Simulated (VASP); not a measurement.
# W (P6_3/mmc) in VASP: notebook

W is run at these levels: r2SCAN; tasks: single point.

Everything below comes from runs of VASP 6.6.1. Logs are shortened: lines on timing, memory, paths and dates and some standing lists are left out, and cuts for length are marked.

### Step 1. The cell of the first run

Symmetry: P6_3/mmc, No. 194, hexagonal system. Conventional cell: a = 2.642 Å, b = 2.642 Å, c = 4.749 Å, α = 90.00°, β = 90.00°, γ = 120.00°. Within 3.5 Å of W (site symmetry -6m2) lie 12 W at 2.64 to 2.82 Å.

This isn't the form of W at room conditions, which is bcc.

### Step 2. Single point, r2SCAN (14.35 Å³/atom)

File POSCAR:

```
W
1.0
    2.6415915185      0.0000000000      0.0000000000
   -1.3207957593      2.2876853615      0.0000000000
    0.0000000000      0.0000000000      4.7487776112
W
2
Direct
    0.3333333333      0.6666666667      0.2500000000
    0.6666666667      0.3333333333      0.7500000000
```

File INCAR.step1:

```
PREC = Accurate
ENCUT = 520
ISMEAR = -1
SIGMA = 0.1
LREAL = F
LASPH = T
NELM = 100
NBANDS = 21
GGA = PE
ALGO = Normal
EDIFF = 1E-4
LWAVE = T
LCHARG = F
```

File INCAR.step2:

```
PREC = Accurate
ENCUT = 520
EDIFF = 1E-6
ISMEAR = -1
SIGMA = 0.1
LREAL = F
LASPH = T
NELM = 100
ALGO = Normal
ISIF = 2
LWAVE = F
LCHARG = F
METAGGA = R2SCAN
LMIXTAU = T
NBANDS = 21
ISTART = 1
```

File KPOINTS:

```
regular mesh
0
Gamma
  15 15 7
```

Potentials or basis: VASP PAW PBE potentials, release 64 (W_sv).

Started as:

```
$ cat potpaw_PBE.64/W_sv/POTCAR > POTCAR
$ cp INCAR.step1 INCAR
$ mpirun -np 1 vasp_std > vasp.out
$ cp INCAR.step2 INCAR
$ mpirun -np 1 vasp_std > vasp.out
```

OUTCAR:

```text
PREC = Accurate
   ENCUT = 520
   EDIFF = 1E-6
   ISMEAR = -1
   LREAL = F
   LASPH = T
   NELM = 100
   ISIF = 2
   METAGGA = R2SCAN
   ISTART = 1

 ion  position               nearest neighbor table
   1  0.333  0.667  0.250-   2 2.82   2 2.82   2 2.82   2 2.82   2 2.82   2 2.82
   2  0.667  0.333  0.750-   1 2.82   1 2.82   1 2.82   1 2.82   1 2.82   1 2.82

  LATTYP: Found a hexagonal cell.
 ALAT       =     2.6415915185
 C/A-ratio  =     1.7976956611

  Lattice vectors:

 A1 = (   2.6415915185,   0.0000000000,   0.0000000000)
 A2 = (  -1.3207957593,   2.2876853615,   0.0000000000)
 A3 = (   0.0000000000,   0.0000000000,   4.7487776112)

Analysis of symmetry for initial positions (statically):
=====================================================================
 Subroutine PRICEL returns:
 Original cell was already a primitive cell.

 Routine SETGRP: Setting up the symmetry group for a
 hexagonal supercell.

 Subroutine GETGRP returns: Found 24 space group operations
 (whereof 12 operations were pure point group operations)
 out of a pool of 24 trial point group operations.

The static configuration has the point symmetry D_3d.
 The point group associated with its full space group is D_6h.

Analysis of symmetry for dynamics (positions and initial velocities):
=====================================================================
 Subroutine PRICEL returns:
 Original cell was already a primitive cell.

 Routine SETGRP: Setting up the symmetry group for a
 hexagonal supercell.

 Subroutine GETGRP returns: Found 24 space group operations
 (whereof 12 operations were pure point group operations)
 out of a pool of 24 trial point group operations.

The dynamic configuration has the point symmetry D_3d.
 The point group associated with its full space group is D_6h.

 Subroutine INISYM returns: Found 24 space group operations
 (whereof 12 operations are pure point group operations),
 and found     1 'primitive' translations

----------------------------------------------------------------------------------------

                                     Primitive cell

  volume of cell :      28.6975

  direct lattice vectors                    reciprocal lattice vectors
     2.641591518  0.000000000  0.000000000     0.378559665  0.218561524  0.000000000
    -1.320795759  2.287685361  0.000000000     0.000000000  0.437123049  0.000000000
     0.000000000  0.000000000  4.748777611     0.000000000  0.000000000  0.210580508

  length of vectors
     2.641591518  2.641591519  4.748777611     0.437123049  0.437123049  0.210580508

  position of ions in fractional coordinates (direct lattice)
     0.333333333  0.666666667  0.250000000
     0.666666667  0.333333333  0.750000000

  ion indices of the primitive-cell ions
   primitive index   ion index
                 1           1
                 2           2

----------------------------------------------------------------------------------------

 KPOINTS: regular mesh

Automatic generation of k-mesh.
 Grid dimensions read from file:
 generate k-points for:   15   15    7

 Generating k-lattice:

  Cartesian coordinates                     Fractional coordinates (reciprocal lattice)
     0.025237311  0.014570768  0.000000000     0.066666667  0.000000000  0.000000000
     0.000000000  0.029141537  0.000000000     0.000000000  0.066666667  0.000000000
     0.000000000  0.000000000  0.030082930     0.000000000  0.000000000  0.142857143

  Length of vectors
     0.029141537  0.029141537  0.030082930

  Shift w.r.t. Gamma in fractional coordinates (k-lattice)
     0.000000000  0.000000000  0.000000000

 Subroutine IBZKPT returns following result:
 ===========================================

 Found    108 irreducible k-points:

 Following reciprocal coordinates:
            Coordinates               Weight
  0.000000  0.000000  0.000000      1.000000
  0.066667  0.000000  0.000000      6.000000
  0.133333 -0.000000  0.000000      6.000000
  0.200000 -0.000000  0.000000      6.000000
  0.266667 -0.000000  0.000000      6.000000
  0.333333 -0.000000  0.000000      6.000000
[... 16 lines left out ...]
  0.333333  0.200000  0.000000     12.000000
  0.400000  0.200000  0.000000      6.000000
 [... further k-points ...]
   k-points           NKPTS =    108   k-points in BZ     NKDIM =    108   number of bands    NBANDS=     21
   number of dos      NEDOS =    301   number of ions     NIONS =      2
   total plane-waves  NPLWV =  14400
   dimension x,y,z NGX =    20 NGY =   20 NGZ =   36
   dimension x,y,z NGXF=    40 NGYF=   40 NGZF=   72
   ions per type =               2
   NGX,Y,Z   is equivalent  to a cutoff of  12.59, 12.59, 12.60 a.u.
   NGXF,Y,Z  is equivalent  to a cutoff of  25.17, 25.17, 25.21 a.u.
 SYSTEM =  unknown system
   PREC   = accura    normal or accurate (medium, high low for compatibility)
   ISTART =      1    job   : 0-new  1-cont  2-samecut
   ICHARG =      0    charge: 1-file 2-atom 10-const
   ISPIN  =      1    spin polarized calculation?
   LNONCOLLINEAR =      F non collinear calculations
   LSORBIT =      F    spin-orbit coupling
   LASPH  =      T    aspherical Exc in radial PAW
   ENCUT  =  520.0 eV  38.22 Ry    6.18 a.u.   4.91  4.91  8.83*2*pi/ulx,y,z
   NELM   =    100;   NELMIN=  2; NELMDL=  0     # of ELM steps
   EDIFF  = 0.1E-05   stopping-criterion for ELM
   LREAL  =      F    real-space projection
   EDIFFG = 0.1E-04   stopping-criterion for IOM
   NSW    =      0    number of steps for IOM
   IBRION =     -1    ionic relax: 0-MD 1-quasi-New 2-CG
   NFREE  =      0    steps in history (QN), initial steepest desc. (CG)
   ISIF   =      2    stress and relaxation
   ISYM   =      2    0-nonsym 1-usesym 2-fastsym
   POTIM  = 0.5000    time-step for ionic-motion
   TEBEG  =    0.0;   TEEND  =   0.0 temperature during run
   PSTRESS=    0.0 pullay stress
   NELECT =      28.0000    total number of electrons
   NUPDOWN=      -1.0000    fix difference up-down
   EMIN   =  10.00;   EMAX   =-10.00  energy-range for DOS
   EFERMI =   0.00;   METHOD = LEGACY
   ISMEAR =    -1;   SIGMA  =   0.10  broadening in eV -4-tet -1-fermi 0-gaus
   EFERMI_NEDOS =   21; number of points for ismear=-14 and -15
   IALGO  =     38    algorithm
   IMIX   =      4    mixing-type and parameters
     AMIX     =   0.40;   BMIX     =  1.00
     AMIX_MAG =   1.60;   BMIX_MAG =  1.00
  volume/ion in A,a.u.               =      14.35        96.83
  Fermi-wavevector in a.u.,A,eV,Ry     =   1.623727  3.068398 35.871599  2.636488
  Thomas-Fermi vector in A             =   2.717130
   LORBIT       =      0    0 simple, 1 ext, 2 COOP (PROOUT), +10 PAW based schemes
   METAGGA = R2SCAN    functional components
   LHFCALC =     F    Hartree Fock is set to
   AEXX    =    0.0000 exact exchange contribution
   IVDW    =     0    specifies the selected vdW correction
   LEPSILON=     F    determine dielectric tensor
   LRPA    =     F    only Hartree local field effects (RPA)
 non-spin polarized calculation
  energy-cutoff  :      520.00
  volume of cell :       28.70
 maximum number of plane-waves:       792
 NGX is ok and might be reduce to    20

 number of electron      28.0000000 magnetization

 Free energy of the ion-electron system (eV)
  ---------------------------------------------------
  ext. energy  EPLUGINS =         0.00000000
  ---------------------------------------------------
  free energy    TOTEN  =      -101.01556099 eV

  energy without entropy =     -100.95774297  energy(sigma->0) =     -100.98665198

 E-fermi :  12.4518     XC(G=0): -15.5880

 val. band max:       12.4480805483   @ k =   0.4000  -0.0000   0.0000
 cond. band min:      12.4592089567   @ k =   0.0667   0.0667   0.0000
 fundamental gap:      0.0111284083
 Fermi energy:        12.4517530776

 k-point     1 :       0.0000    0.0000    0.0000
  band No.  band energies     occupation
      1     -63.1136      2.00000
      2     -62.9707      2.00000
      3     -27.5660      2.00000
      4     -26.0599      2.00000
      5     -25.7888      2.00000
      6     -25.7888      2.00000
[... 13 lines left out ...]
     20      17.7867      0.00000
     21      23.4774      0.00000

 k-point     2 :       0.0667    0.0000    0.0000
  band No.  band energies     occupation
      1     -63.1032      2.00000
      2     -62.9630      2.00000
      3     -27.5395      2.00000
      4     -26.0619      2.00000
      5     -25.8785      2.00000
      6     -25.8126      2.00000
[... 13 lines left out ...]
     20      18.3695      0.00000
     21      23.4680      0.00000

 k-point     3 :       0.1333   -0.0000    0.0000
  band No.  band energies     occupation
      1     -63.0736      2.00000
      2     -62.9415      2.00000
      3     -27.4626      2.00000
      4     -26.1292      2.00000
      5     -26.0694      2.00000
      6     -25.9897      2.00000
[... 13 lines left out ...]
     20      19.6269      0.00000
     21      23.3405      0.00000

 k-point     4 :       0.2000   -0.0000    0.0000
  band No.  band energies     occupation
      1     -63.0294      2.00000
      2     -62.9101      2.00000
      3     -27.3428      2.00000
      4     -26.4906      2.00000
      5     -26.3446      2.00000
      6     -26.0860      2.00000
[... 13 lines left out ...]
     20      21.0741      0.00000
     21      23.0002      0.00000

 k-point     5 :       0.2667   -0.0000    0.0000
  band No.  band energies     occupation
      1     -62.9772      2.00000
      2     -62.8750      2.00000
      3     -27.1929      2.00000
      4     -26.8939      2.00000
      5     -26.7320      2.00000
      6     -26.1163      2.00000
[... 13 lines left out ...]
     20      22.4777      0.00000
     21      22.5377      0.00000
[... 382 lines left out ...]
     20      22.9397      0.00000
     21      25.0616      0.00000

 k-point    22 :       0.2667    0.2000    0.0000
  band No.  band energies     occupation
      1     -62.8715      2.00000
      2     -62.8140      2.00000
      3     -27.3260      2.00000
      4     -27.2182      2.00000
      5     -26.8408      2.00000
      6     -26.5139      2.00000
[... 13 lines left out ...]
     20      24.1936      0.00000
     21      25.3609      0.00000

 k-point    23 :       0.3333    0.2000    0.0000
  band No.  band energies     occupation
      1     -62.8408      2.00000
      2     -62.8023      2.00000
      3     -27.4611      2.00000
      4     -27.2882      2.00000
      5     -26.7103      2.00000
      6     -26.6564      2.00000
[... 13 lines left out ...]
     20      23.3659      0.00000
     21      24.2327      0.00000

 k-point    24 :       0.4000    0.2000    0.0000
  band No.  band energies     occupation
      1     -62.8285      2.00000
      2     -62.7996      2.00000
      3     -27.5080      2.00000
      4     -27.3087      2.00000
      5     -26.7114      2.00000
      6     -26.6484      2.00000
[... 13 lines left out ...]
     20      22.7571      0.00000
     21      23.4768      0.00000

 [... further k-points ...]

------------------------ aborting loop because EDIFF is reached ----------------------------------------

  FORCE on cell =-STRESS in cart. coord.  units (eV):
  Direction    XX          YY          ZZ          XY          YZ          ZX
  --------------------------------------------------------------------------------------
  -------------------------------------------------------------------------------------
  Total        9.7640072      9.7640072      7.6767490     -0.0000000      0.0000000      0.0000000
  in kB      545.1234760    545.1234760    428.5920732     -0.0000000      0.0000000      0.0000000
  external PRESSURE =     506.2796751 kB  Pullay stress =       0.0000000 kB

 VOLUME and BASIS-vectors are now :
 -----------------------------------------------------------------------------
  energy-cutoff  :      520.00
  volume of cell :       28.70
      direct lattice vectors                 reciprocal lattice vectors
     2.641591518  0.000000000  0.000000000     0.378559665  0.218561524  0.000000000
    -1.320795759  2.287685361  0.000000000     0.000000000  0.437123049  0.000000000
     0.000000000  0.000000000  4.748777611     0.000000000  0.000000000  0.210580508

 POSITION                                       TOTAL-FORCE (eV/Angst)
 -----------------------------------------------------------------------------------
     -0.00000      1.52512      1.18719        -0.000000      0.000000      0.000000
      1.32080      0.76256      3.56158         0.000000     -0.000000      0.000000
 -----------------------------------------------------------------------------------
    total drift:                               -0.000000      0.000000     -0.000000

  FREE ENERGIE OF THE ION-ELECTRON SYSTEM (eV)
  ---------------------------------------------------
  free  energy   TOTEN  =      -101.0155609887 eV

  energy  without entropy=     -100.9577429722  energy(sigma->0) =     -100.98665198
```

Run time: 2.1 min. Hardware: 1 thread of Intel Xeon Platinum 8488C (Sapphire Rapids), shared host; peak memory 0.18 GiB.

What came out:

- Free energy: -101.0156 eV
- Pressure: 50.6 GPa
- Band gap on the k mesh: zero (bands 14 and 15 overlap by 2.01 eV)

Caveat: the stress differs along the axes, from 43 to 55 GPa; the PAW data sets were made with another functional, which shifts forces and pressure a little; spin-orbit coupling is left out, which moves the levels of the heavy elements.

[end of part 1 of 3]

The gap in the log of VASP goes by the Fermi energy; the results here count the filled bands.